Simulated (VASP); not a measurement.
# GaSeF (Amm2) in VASP: relaxation of cell and atoms with PBE

Aim: the relaxation of cell and atoms of GaSeF with PBE.

Everything below comes from runs of VASP 6.6.1. Logs are shortened: lines on timing, memory, paths and dates and some standing lists are left out, and cuts for length are marked.

### 1 The cell of the first run

Symmetry: Amm2, No. 38, orthorhombic system. The conventional cell has a = 4.260 Å, b = 3.823 Å, c = 8.610 Å, α = 90.00°, β = 90.00°, γ = 90.00°. Ga (site symmetry mm2) has 2 F at 1.92 Å and 1 Se at 2.21 Å within 2.5 Å. Se (site symmetry mm2) has 3 Ga at 2.21 to 2.83 Å and 3 F at 2.26 to 2.80 Å within 2.9 Å. Within 2.5 Å of F (site symmetry mm2) lie 2 Ga at 1.92 Å and 1 Se at 2.26 Å.

The cell was generated, and may not be a known phase.

### 2 Relaxation of cell and atoms, PBE

INCAR

```
PREC     = Accurate       # precision mode
ENCUT    = 600            # plane-wave cutoff, eV
EDIFF    = 1E-7           # SCF threshold, eV
ISMEAR   = 0              # smearing method
SIGMA    = 0.15           # smearing width, eV
LREAL    = F              # projectors in reciprocal space
LASPH    = T              # aspherical terms in the spheres
NELM     = 120            # most SCF steps
ALGO     = Normal         # electronic algorithm
ISIF     = 3              # what is computed and relaxed
LWAVE    = F              # write WAVECAR
LCHARG   = F              # write CHGCAR
GGA      = PE             # functional
IBRION   = 2              # ionic algorithm
NSW      = 36             # ionic steps
EDIFFG   = -0.08          # ionic threshold
GGA_COMPAT= F            
NELMIN   = 4
```

KPOINTS

```
regular mesh
0
Gamma
  3 4 4
```

POSCAR

```
GaSeF
1.0
    4.2598449000      0.0000000000      0.0000000000
    0.0000000000      1.9116202500      4.3049772100
    0.0000000000     -1.9116202500      4.3049772100
Ga Se F
1 1 1
Direct
    0.5000000000      0.9781796300      0.9781796300
    0.5000000000      0.2351280300      0.2351280300
    0.5000000000      0.4972788300      0.4972788300
```

Potentials or basis: VASP PAW PBE potentials, release 64 (Ga_d, Se, F).

Run with:

```console
$ cat potpaw_PBE.64/Ga_d/POTCAR potpaw_PBE.64/Se/POTCAR potpaw_PBE.64/F/POTCAR > POTCAR
$ mpirun -np 1 vasp_std > vasp.out
```

OUTCAR:

```text
PREC = Accurate
   ENCUT = 600
   EDIFF = 1E-7
   ISMEAR = 0
   LREAL = F
   LASPH = T
   NELM = 120
   ISIF = 3
   GGA = PE
   IBRION = 2
   NSW = 36
   EDIFFG = -0.08
   NELMIN = 4

 ion  position               nearest neighbor table
   1  0.500  0.978  0.978-   3 1.92   3 1.92   2 2.21   2 2.83   2 2.83
   2  0.500  0.235  0.235-   1 2.21   3 2.26   1 2.83   1 2.83
   3  0.500  0.497  0.497-   1 1.92   1 1.92   2 2.26

  LATTYP: Found a base centered orthorhombic cell.
 ALAT       =     3.8232405000
 B/A-ratio  =     2.2520043978
 C/A-ratio  =     1.1141974720

  Lattice vectors:

 A1 = (   0.0000000000,   1.9116202500,  -4.3049772100)
 A2 = (   0.0000000000,   1.9116202500,   4.3049772100)
 A3 = (   4.2598449000,   0.0000000000,   0.0000000000)

Analysis of symmetry for initial positions (statically):
=====================================================================
 Subroutine PRICEL returns:
 Original cell was already a primitive cell.

 Routine SETGRP: Setting up the symmetry group for a
 base centered orthorhombic supercell.

 Subroutine GETGRP returns: Found  4 space group operations
 (whereof  4 operations were pure point group operations)
 out of a pool of  8 trial point group operations.

The static configuration has the point symmetry C_2v.

Analysis of symmetry for dynamics (positions and initial velocities):
=====================================================================
 Subroutine PRICEL returns:
 Original cell was already a primitive cell.

 Routine SETGRP: Setting up the symmetry group for a
 base centered orthorhombic supercell.

 Subroutine GETGRP returns: Found  4 space group operations
 (whereof  4 operations were pure point group operations)
 out of a pool of  8 trial point group operations.

The dynamic configuration has the point symmetry C_2v.

 Subroutine INISYM returns: Found  4 space group operations
 (whereof  4 operations are pure point group operations),
 and found     1 'primitive' translations

----------------------------------------------------------------------------------------

                                     Primitive cell

  volume of cell :      70.1126

  direct lattice vectors                    reciprocal lattice vectors
     4.259844900  0.000000000  0.000000000     0.234750331  0.000000000  0.000000000
     0.000000000  1.911620250  4.304977210     0.000000000  0.261558225  0.116144633
     0.000000000 -1.911620250  4.304977210     0.000000000 -0.261558225  0.116144633

  length of vectors
     4.259844900  4.710320664  4.710320664     0.234750331  0.286185746  0.286185746

  position of ions in fractional coordinates (direct lattice)
     0.500000000  0.978179630  0.978179630
     0.500000000  0.235128030  0.235128030
     0.500000000  0.497278830  0.497278830

  ion indices of the primitive-cell ions
   primitive index   ion index
                 1           1
                 2           2
                 3           3

----------------------------------------------------------------------------------------

 KPOINTS: regular mesh

Automatic generation of k-mesh.
 Grid dimensions read from file:
 generate k-points for:    3    4    4

 Generating k-lattice:

  Cartesian coordinates                     Fractional coordinates (reciprocal lattice)
     0.078250110  0.000000000  0.000000000     0.333333333  0.000000000  0.000000000
     0.000000000  0.065389556  0.029036158     0.000000000  0.250000000  0.000000000
     0.000000000 -0.065389556  0.029036158     0.000000000  0.000000000  0.250000000

  Length of vectors
     0.078250110  0.071546436  0.071546436

  Shift w.r.t. Gamma in fractional coordinates (k-lattice)
     0.000000000  0.000000000  0.000000000

 Subroutine IBZKPT returns following result:
 ===========================================

 Found     14 irreducible k-points:

 Following reciprocal coordinates:
            Coordinates               Weight
  0.000000  0.000000  0.000000      1.000000
  0.333333  0.000000  0.000000      2.000000
  0.000000  0.250000  0.000000      4.000000
  0.333333  0.250000  0.000000      8.000000
  0.000000  0.500000  0.000000      2.000000
  0.333333  0.500000  0.000000      4.000000
  0.000000  0.250000  0.250000      2.000000
  0.333333  0.250000  0.250000      4.000000
  0.000000  0.500000  0.250000      4.000000
  0.333333  0.500000  0.250000      8.000000
  0.000000 -0.250000  0.250000      2.000000
  0.333333 -0.250000  0.250000      4.000000
  0.000000  0.500000  0.500000      1.000000
  0.333333  0.500000  0.500000      2.000000
   k-points           NKPTS =     14   k-points in BZ     NKDIM =     14   number of bands    NBANDS=     17
   number of dos      NEDOS =    301   number of ions     NIONS =      3
   total plane-waves  NPLWV =  57600
   dimension x,y,z NGX =    36 NGY =   40 NGZ =   40
   dimension x,y,z NGXF=    72 NGYF=   80 NGZF=   80
   ions per type =               1   1   1
   NGX,Y,Z   is equivalent  to a cutoff of  14.05, 14.12, 14.12 a.u.
   NGXF,Y,Z  is equivalent  to a cutoff of  28.10, 28.24, 28.24 a.u.
 SYSTEM =  unknown system
   PREC   = accura    normal or accurate (medium, high low for compatibility)
   ISTART =      0    job   : 0-new  1-cont  2-samecut
   ICHARG =      2    charge: 1-file 2-atom 10-const
   ISPIN  =      1    spin polarized calculation?
   LNONCOLLINEAR =      F non collinear calculations
   LSORBIT =      F    spin-orbit coupling
   LASPH  =      T    aspherical Exc in radial PAW
   ENCUT  =  600.0 eV  44.10 Ry    6.64 a.u.   8.51  9.41  9.41*2*pi/ulx,y,z
   NELM   =    120;   NELMIN=  4; NELMDL= -5     # of ELM steps
   EDIFF  = 0.1E-06   stopping-criterion for ELM
   LREAL  =      F    real-space projection
   EDIFFG = -.8E-01   stopping-criterion for IOM
   NSW    =     36    number of steps for IOM
   IBRION =      2    ionic relax: 0-MD 1-quasi-New 2-CG
   NFREE  =      1    steps in history (QN), initial steepest desc. (CG)
   ISIF   =      3    stress and relaxation
   ISYM   =      2    0-nonsym 1-usesym 2-fastsym
   POTIM  = 0.5000    time-step for ionic-motion
   TEBEG  =    0.0;   TEEND  =   0.0 temperature during run
   PSTRESS=    0.0 pullay stress
   NELECT =      26.0000    total number of electrons
   NUPDOWN=      -1.0000    fix difference up-down
   EMIN   =  10.00;   EMAX   =-10.00  energy-range for DOS
   EFERMI =   0.00;   METHOD = LEGACY
   ISMEAR =     0;   SIGMA  =   0.15  broadening in eV -4-tet -1-fermi 0-gaus
   EFERMI_NEDOS =   21; number of points for ismear=-14 and -15
   IALGO  =     38    algorithm
   IMIX   =      4    mixing-type and parameters
     AMIX     =   0.40;   BMIX     =  1.00
     AMIX_MAG =   1.60;   BMIX_MAG =  1.00
  volume/ion in A,a.u.               =      23.37       157.71
  Fermi-wavevector in a.u.,A,eV,Ry     =   1.176162  2.222624 18.821720  1.383357
  Thomas-Fermi vector in A             =   2.312531
   LORBIT       =      0    0 simple, 1 ext, 2 COOP (PROOUT), +10 PAW based schemes
   GGA     = PE    functional components
   LHFCALC =     F    Hartree Fock is set to
   AEXX    =    0.0000 exact exchange contribution
   IVDW    =     0    specifies the selected vdW correction
   LEPSILON=     F    determine dielectric tensor
   LRPA    =     F    only Hartree local field effects (RPA)
 conjugate gradient relaxation of ions
 non-spin polarized calculation
 Gauss-broadening in eV      SIGMA  =   0.15
  energy-cutoff  :      600.00
  volume of cell :       70.11
 maximum number of plane-waves:      2371
 NGX is ok and might be reduce to    36
   NGX = 17   NGY = 19   NGZ = 19

--------------------------------------- Ionic step        1  -------------------------------------------

 number of electron      26.0000002 magnetization

 Free energy of the ion-electron system (eV)
  ---------------------------------------------------
  ext. energy  EPLUGINS =         0.00000000
  ---------------------------------------------------
  free energy    TOTEN  =        -9.47635714 eV

  energy without entropy =       -9.46506504  energy(sigma->0) =       -9.47071109

------------------------ aborting loop because EDIFF is reached ----------------------------------------

  FORCE on cell =-STRESS in cart. coord.  units (eV):
  Direction    XX          YY          ZZ          XY          YZ          ZX
  --------------------------------------------------------------------------------------
  -------------------------------------------------------------------------------------
  Total        0.5756359      7.2380599      8.7676393      0.0000000      0.0000000      0.0000000
  in kB       13.1541323    165.4003775    200.3535296      0.0000000      0.0000000      0.0000000
  external PRESSURE =     126.3026798 kB  Pullay stress =       0.0000000 kB
[... 22 lines left out ...]
  energy  without entropy=       -9.4650650367  energy(sigma->0) =       -9.47071109

--------------------------------------- Ionic step        2  -------------------------------------------

 number of electron      26.0000011 magnetization

 E-fermi :  -0.4166     XC(G=0):  -7.3843

 val. band max:       -0.4167883142   @ k =   0.0000   0.5000   0.0000
 cond. band min:      -0.4161384634   @ k =   0.0000  -0.2500   0.2500
 fundamental gap:      0.0006498507
 Fermi energy:        -0.4165900243

 k-point     1 :       0.0000    0.0000    0.0000
  band No.  band energies     occupation
      1     -22.8934      2.00000
      2     -15.2611      2.00000
      3     -15.2049      2.00000
      4     -15.2043      2.00000
      5     -15.0907      2.00000
      6     -15.0474      2.00000
[... 9 lines left out ...]
     16       4.9009      0.00000
     17       5.2097      0.00000
[... 325 lines left out ...]
  FREE ENERGIE OF THE ION-ELECTRON SYSTEM (eV)
  ---------------------------------------------------
  free  energy   TOTEN  =       -10.0736102979 eV

  energy  without entropy=      -10.0546938845  energy(sigma->0) =      -10.06415209

[... ionic steps 4 to 16 ...]

--------------------------------------- Ionic step       17  -------------------------------------------

 number of electron      26.0000005 magnetization

------------------------ aborting loop because EDIFF is reached ----------------------------------------

  FORCE on cell =-STRESS in cart. coord.  units (eV):
  Direction    XX          YY          ZZ          XY          YZ          ZX
  --------------------------------------------------------------------------------------
  -------------------------------------------------------------------------------------
  Total        0.2281276     -0.2321382      0.0089966      0.0000000      0.0000000      0.0000000
  in kB        4.6869134     -4.7693126      0.1848367      0.0000000      0.0000000      0.0000000
  external PRESSURE =       0.0341458 kB  Pullay stress =       0.0000000 kB
[... 59 lines left out ...]
  energy  without entropy=      -10.4297317462  energy(sigma->0) =      -10.43154825

--------------------------------------- Ionic step       19  -------------------------------------------

 number of electron      25.9999996 magnetization

 Free energy of the ion-electron system (eV)
  ---------------------------------------------------
  ext. energy  EPLUGINS =         0.00000000
  ---------------------------------------------------
  free energy    TOTEN  =       -10.43528828 eV

  energy without entropy =      -10.43231602  energy(sigma->0) =      -10.43380215

 E-fermi :   0.1158     XC(G=0):  -7.7280

 val. band max:       -0.0985402813   @ k =   0.3333   0.5000   0.0000
 cond. band min:       0.2731765403   @ k =   0.0000   0.5000   0.5000
 fundamental gap:      0.3717168216
 Fermi energy:         0.1158241588

 k-point     1 :       0.0000    0.0000    0.0000
  band No.  band energies     occupation
      1     -22.1566      2.00000
      2     -14.3860      2.00000
      3     -14.2874      2.00000
      4     -14.2815      2.00000
      5     -14.2295      2.00000
      6     -14.2050      2.00000
[... 9 lines left out ...]
     16       5.8814      0.00000
     17       6.7110      0.00000
[... 288 lines left out ...]
  FREE ENERGIE OF THE ION-ELECTRON SYSTEM (eV)
  ---------------------------------------------------
  free  energy   TOTEN  =       -10.4352882762 eV

  energy  without entropy=      -10.4323160152  energy(sigma->0) =      -10.43380215

 reached required accuracy - stopping structural energy minimisation
```

Run time: 6.3 min. Hardware: 1 thread of Intel Xeon (Emerald Rapids), shared host; peak memory 0.26 GiB.

Results:

- Free energy: -10.4353 eV
- Relaxed volume: 26.09 Å³/atom
- Relaxed cell: a = 4.676 Å, b = 4.649 Å, c = 4.649 Å, α = 50.76°, β = 90.00°, γ = 90.00°
- Space group after relaxing (to 0.1 Å): Amm2 (No. 38)
- Energy gained by relaxing: 319.6 meV/atom
- Ionic steps: 19
- Pressure after relaxing: 0.2 GPa
- Largest force after relaxing: 0.069 eV/Å
- Band gap on the k mesh: zero (bands 13 and 14 overlap by 0.96 eV)

Forces on the atoms (eV/Å):
```
Ga   0.000  0.000  0.069
Se   0.000  0.000 -0.055
F    0.000  0.000 -0.014
```

The path:
```
step  energy change (eV)  largest force (eV/Å)  pressure (GPa)  volume (Å³)
   1              0.0000                2.5845           12.63        70.11
   2             -0.3119                0.3508           -5.02        90.14
   3             -0.5973                0.7045           -0.50        80.33
   4             -0.5976                0.7261           -0.33        80.10
   5             -0.5975                0.7458           -0.17        79.90
   6             -0.6486                0.6255           -0.40        79.96
   7             -0.7125                1.0358           -0.65        80.02
   8             -0.7417                0.9813           -0.71        79.79
   9             -0.8208                0.8065           -0.80        79.10
  10             -0.9250                0.3920           -0.30        77.62
  11             -0.7347                0.6485            5.25        74.36
  12             -0.9341                0.3567            0.31        77.09
  13             -0.9357                0.2884            0.76        76.67
  14             -0.9363                0.3093            0.61        76.80
  15             -0.9474                0.1129           -0.08        77.66
  16             -0.9494                0.0589           -0.54        78.29
  17             -0.9560                0.0894            0.00        77.98
  18             -0.9570                0.1139            0.32        77.81
  19             -0.9589                0.0694            0.25        78.26
```

Final structure:
```
Ga Se F
1.0
     4.67603    0.00000    0.00000
     0.00000    1.99250    4.20006
     0.00000   -1.99250    4.20006
Ga Se F
1 1 1
Direct
  0.50000 0.93201 0.93201
  0.50000 0.23444 0.23444
  0.50000 0.54413 0.54413
```

Caveat: the k points lie up to 0.45 Å⁻¹ apart in the final cell, too coarse for converged energies and pressures of a metal; the relaxation stopped at a loose force limit of 0.08 eV/Å, so its end isn't a converged minimum.

The gap in the log of VASP goes by the Fermi energy; the results here count the filled bands.